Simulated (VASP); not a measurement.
# Cu (Fm-3m) in VASP: single point with PBEsol

Aim: the single point of Cu with PBEsol.

Program: VASP 6.6.1. These are calculated values, not measurements. Logs are shortened: lines on timing, memory, paths and dates and some standing lists are left out, and cuts for length are marked.

### Step 1. The cell of the first run

The structure is cubic, space group Fm-3m (No. 225). Conventional cell: a = 3.610 Å, b = 3.610 Å, c = 3.610 Å, α = 90.00°, β = 90.00°, γ = 90.00°. Cu (site symmetry m-3m) has 12 Cu at 2.55 Å within 3.4 Å.

### Step 2. Single point, PBEsol

INCAR

```
SYSTEM = Cu
ALGO     = Normal         ! electronic algorithm
EDIFF    = 1E-6           ! SCF threshold, eV
ENCUT    = 600            ! plane-wave cutoff, eV
GGA      = PS             ! functional
GGA_COMPAT= .False.      
ISIF     = 2              ! what is computed and relaxed
ISMEAR   = 0              ! smearing method
LASPH    = .True.         ! aspherical terms in the spheres
LCHARG   = .False.        ! write CHGCAR
LREAL    = .False.        ! projectors in reciprocal space
LWAVE    = .False.        ! write WAVECAR
NBANDS   = 12             ! bands
NELM     = 120            ! most SCF steps
PREC     = Accurate       ! precision mode
SIGMA    = 0.05           ! smearing width, eV
```

KPOINTS

```
k-points
0
Gamma
  20 20 20
  0 0 0
```

POSCAR

```
Cu
1.0
    0.0000000000      1.8050000000      1.8050000000
    1.8050000000      0.0000000000      1.8050000000
    1.8050000000      1.8050000000      0.0000000000
Cu
1
Direct
    0.0000000000      0.0000000000      0.0000000000
```

Potentials or basis: VASP PAW PBE potentials, release 64 (Cu).

Started as:

```
$ cat potpaw_PBE.64/Cu/POTCAR > POTCAR
$ mpirun -np 1 vasp_std > vasp.out
```

OUTCAR:

```text
SYSTEM = Cu
   EDIFF = 1E-6
   ENCUT = 600
   GGA = PS
   ISIF = 2
   ISMEAR = 0
   LASPH = .True.
   LREAL = .False.
   NELM = 120
   PREC = Accurate

 ion  position               nearest neighbor table
   1  0.000  0.000  0.000-

  LATTYP: Found a face centered cubic cell.
 ALAT       =     3.6100000000

  Lattice vectors:

 A1 = (   0.0000000000,   1.8050000000,   1.8050000000)
 A2 = (   1.8050000000,   0.0000000000,   1.8050000000)
 A3 = (   1.8050000000,   1.8050000000,   0.0000000000)

Analysis of symmetry for initial positions (statically):
=====================================================================
 Subroutine PRICEL returns:
 Original cell was already a primitive cell.

 Routine SETGRP: Setting up the symmetry group for a
 face centered cubic supercell.

 Subroutine GETGRP returns: Found 48 space group operations
 (whereof 48 operations were pure point group operations)
 out of a pool of 48 trial point group operations.

The static configuration has the point symmetry O_h .

Analysis of symmetry for dynamics (positions and initial velocities):
=====================================================================
 Subroutine PRICEL returns:
 Original cell was already a primitive cell.

 Routine SETGRP: Setting up the symmetry group for a
 face centered cubic supercell.

 Subroutine GETGRP returns: Found 48 space group operations
 (whereof 48 operations were pure point group operations)
 out of a pool of 48 trial point group operations.

The dynamic configuration has the point symmetry O_h .

 Subroutine INISYM returns: Found 48 space group operations
 (whereof 48 operations are pure point group operations),
 and found     1 'primitive' translations

----------------------------------------------------------------------------------------

                                     Primitive cell

  volume of cell :      11.7615

  direct lattice vectors                    reciprocal lattice vectors
     0.000000000  1.805000000  1.805000000    -0.277008310  0.277008310  0.277008310
     1.805000000  0.000000000  1.805000000     0.277008310 -0.277008310  0.277008310
     1.805000000  1.805000000  0.000000000     0.277008310  0.277008310 -0.277008310

  length of vectors
     2.552655480  2.552655480  2.552655480     0.479792467  0.479792467  0.479792467

  position of ions in fractional coordinates (direct lattice)
     0.000000000  0.000000000  0.000000000

  ion indices of the primitive-cell ions
   primitive index   ion index
                 1           1

----------------------------------------------------------------------------------------

 KPOINTS: k-points

Automatic generation of k-mesh.
 Grid dimensions read from file:
 generate k-points for:   20   20   20

 Generating k-lattice:

  Cartesian coordinates                     Fractional coordinates (reciprocal lattice)
    -0.013850416  0.013850416  0.013850416     0.050000000  0.000000000  0.000000000
     0.013850416 -0.013850416  0.013850416     0.000000000  0.050000000  0.000000000
     0.013850416  0.013850416 -0.013850416     0.000000000  0.000000000  0.050000000

  Length of vectors
     0.023989623  0.023989623  0.023989623

  Shift w.r.t. Gamma in fractional coordinates (k-lattice)
     0.000000000  0.000000000  0.000000000

 Subroutine IBZKPT returns following result:
 ===========================================

 Found    256 irreducible k-points:

 Following reciprocal coordinates:
            Coordinates               Weight
  0.000000  0.000000  0.000000      1.000000
  0.050000  0.000000  0.000000      8.000000
  0.100000  0.000000  0.000000      8.000000
  0.150000  0.000000  0.000000      8.000000
  0.200000  0.000000  0.000000      8.000000
  0.250000  0.000000  0.000000      8.000000
[... 16 lines left out ...]
 -0.400000  0.050000  0.000000     24.000000
 -0.350000  0.050000  0.000000     24.000000
 [... further k-points ...]
   k-points           NKPTS =    256   k-points in BZ     NKDIM =    256   number of bands    NBANDS=     12
   number of dos      NEDOS =    301   number of ions     NIONS =      1
   total plane-waves  NPLWV =   8000
   dimension x,y,z NGX =    20 NGY =   20 NGZ =   20
   dimension x,y,z NGXF=    40 NGYF=   40 NGZF=   40
   ions per type =               1
   NGX,Y,Z   is equivalent  to a cutoff of  13.03, 13.03, 13.03 a.u.
   NGXF,Y,Z  is equivalent  to a cutoff of  26.05, 26.05, 26.05 a.u.
 SYSTEM =  Cu
   PREC   = accura    normal or accurate (medium, high low for compatibility)
   ISTART =      0    job   : 0-new  1-cont  2-samecut
   ICHARG =      2    charge: 1-file 2-atom 10-const
   ISPIN  =      1    spin polarized calculation?
   LNONCOLLINEAR =      F non collinear calculations
   LSORBIT =      F    spin-orbit coupling
   LASPH  =      T    aspherical Exc in radial PAW
   ENCUT  =  600.0 eV  44.10 Ry    6.64 a.u.   5.10  5.10  5.10*2*pi/ulx,y,z
   NELM   =    120;   NELMIN=  2; NELMDL= -5     # of ELM steps
   EDIFF  = 0.1E-05   stopping-criterion for ELM
   LREAL  =      F    real-space projection
   EDIFFG = 0.1E-04   stopping-criterion for IOM
   NSW    =      0    number of steps for IOM
   IBRION =     -1    ionic relax: 0-MD 1-quasi-New 2-CG
   NFREE  =      0    steps in history (QN), initial steepest desc. (CG)
   ISIF   =      2    stress and relaxation
   ISYM   =      2    0-nonsym 1-usesym 2-fastsym
   POTIM  = 0.5000    time-step for ionic-motion
   TEBEG  =    0.0;   TEEND  =   0.0 temperature during run
   PSTRESS=    0.0 pullay stress
   NELECT =      11.0000    total number of electrons
   NUPDOWN=      -1.0000    fix difference up-down
   EMIN   =  10.00;   EMAX   =-10.00  energy-range for DOS
   EFERMI =   0.00;   METHOD = LEGACY
   ISMEAR =     0;   SIGMA  =   0.05  broadening in eV -4-tet -1-fermi 0-gaus
   EFERMI_NEDOS =   21; number of points for ismear=-14 and -15
   IALGO  =     38    algorithm
   IMIX   =      4    mixing-type and parameters
     AMIX     =   0.40;   BMIX     =  1.00
     AMIX_MAG =   1.60;   BMIX_MAG =  1.00
  volume/ion in A,a.u.               =      11.76        79.37
  Fermi-wavevector in a.u.,A,eV,Ry     =   1.600977  3.025409 34.873480  2.563128
  Thomas-Fermi vector in A             =   2.698028
   LORBIT       =      0    0 simple, 1 ext, 2 COOP (PROOUT), +10 PAW based schemes
   GGA     = PS    functional components
   LHFCALC =     F    Hartree Fock is set to
   AEXX    =    0.0000 exact exchange contribution
   IVDW    =     0    specifies the selected vdW correction
   LEPSILON=     F    determine dielectric tensor
   LRPA    =     F    only Hartree local field effects (RPA)
 non-spin polarized calculation
 Gauss-broadening in eV      SIGMA  =   0.05
  energy-cutoff  :      600.00
  volume of cell :       11.76
 maximum number of plane-waves:       400
   NGX = 11   NGY = 11   NGZ = 11

 number of electron      11.0000003 magnetization

 Free energy of the ion-electron system (eV)
  ---------------------------------------------------
  ext. energy  EPLUGINS =         0.00000000
  ---------------------------------------------------
  free energy    TOTEN  =        -4.30320515 eV

  energy without entropy =       -4.30293519  energy(sigma->0) =       -4.30307017

 E-fermi :   7.4061     XC(G=0): -12.9318

 val. band max:        7.4044259919   @ k =   0.5000   0.2500   0.1000
 cond. band min:       7.4704826895   @ k =   0.5000   0.3500   0.1500
 fundamental gap:      0.0660566976
 Fermi energy:         7.4060678492

 k-point     1 :       0.0000    0.0000    0.0000
  band No.  band energies     occupation
      1      -1.9688      2.00000
      2       4.4144      2.00000
      3       4.4144      2.00000
      4       4.4144      2.00000
      5       5.2519      2.00000
      6       5.2519      2.00000
      7      30.0672      0.00000
      8      32.7138      0.00000
      9      32.7138      0.00000
     10      32.7138      0.00000
     11      35.1946      0.00000
     12      35.1946      0.00000

 k-point     2 :       0.0500    0.0000    0.0000
  band No.  band energies     occupation
      1      -1.8773      2.00000
      2       4.3946      2.00000
      3       4.4320      2.00000
      4       4.4320      2.00000
      5       5.2448      2.00000
      6       5.2448      2.00000
      7      29.5710      0.00000
      8      31.4788      0.00000
      9      32.4053      0.00000
     10      32.4053      0.00000
     11      35.6331      0.00000
     12      35.6331      0.00000

 k-point     3 :       0.1000    0.0000    0.0000
  band No.  band energies     occupation
      1      -1.6053      2.00000
      2       4.3398      2.00000
      3       4.4792      2.00000
      4       4.4792      2.00000
      5       5.2289      2.00000
      6       5.2289      2.00000
      7      27.5433      0.00000
      8      30.8212      0.00000
      9      31.8096      0.00000
     10      31.8096      0.00000
     11      36.5870      0.00000
     12      36.5871      0.00000
[... 286 lines left out ...]
 k-point    23 :      -0.4000    0.0500    0.0000
  band No.  band energies     occupation
      1       2.2206      2.00000
      2       4.3927      2.00000
      3       4.4397      2.00000
      4       5.1256      2.00000
      5       5.6977      2.00000
      6       6.1530      2.00000
      7      12.8795      0.00000
      8      27.3190      0.00000
      9      29.2493      0.00000
     10      29.9068      0.00000
     11      32.8497      0.00000
     12      34.2365      0.00000

 k-point    24 :      -0.3500    0.0500    0.0000
  band No.  band energies     occupation
      1       1.8641      2.00000
      2       4.4436      2.00000
      3       4.4842      2.00000
      4       4.5982      2.00000
      5       5.5675      2.00000
      6       5.8491      2.00000
      7      14.7292      0.00000
      8      27.2569      0.00000
      9      29.6528      0.00000
     10      30.6267      0.00000
     11      32.9335      0.00000
     12      34.6839      0.00000

 [... further k-points ...]
[... 5 lines left out ...]
  --------------------------------------------------------------------------------------
  -------------------------------------------------------------------------------------
  Total       -0.3785162     -0.3785162     -0.3785162     -0.0000000      0.0000000      0.0000000
  in kB      -51.5624434    -51.5624434    -51.5624434     -0.0000000      0.0000000      0.0000000
  external PRESSURE =     -51.5624434 kB  Pullay stress =       0.0000000 kB

 VOLUME and BASIS-vectors are now :
 -----------------------------------------------------------------------------
  energy-cutoff  :      600.00
  volume of cell :       11.76
      direct lattice vectors                 reciprocal lattice vectors
     0.000000000  1.805000000  1.805000000    -0.277008310  0.277008310  0.277008310
     1.805000000  0.000000000  1.805000000     0.277008310 -0.277008310  0.277008310
     1.805000000  1.805000000  0.000000000     0.277008310  0.277008310 -0.277008310

 POSITION                                       TOTAL-FORCE (eV/Angst)
 -----------------------------------------------------------------------------------
      0.00000      0.00000      0.00000        -0.000000     -0.000000     -0.000000
 -----------------------------------------------------------------------------------
    total drift:                                0.000000      0.000000      0.000000

  FREE ENERGIE OF THE ION-ELECTRON SYSTEM (eV)
  ---------------------------------------------------
  free  energy   TOTEN  =        -4.3032051501 eV

  energy  without entropy=       -4.3029351862  energy(sigma->0) =       -4.30307017
```

It took 28 s on 1 thread of Intel Xeon 8481C, shared host; peak memory 0.15 GiB.

Results:

```yaml
Free_energy: -4.3032 eV
Pressure: -5.2 GPa
Band_gap_on_the_k_mesh: zero (an odd number of electrons rules out a gap without spin polarisation)
```

Caveat: the cell stands under tension; the PAW data sets were made with another functional, which shifts forces and pressure a little.

The gap in the log of VASP goes by the Fermi energy; the results here count the filled bands.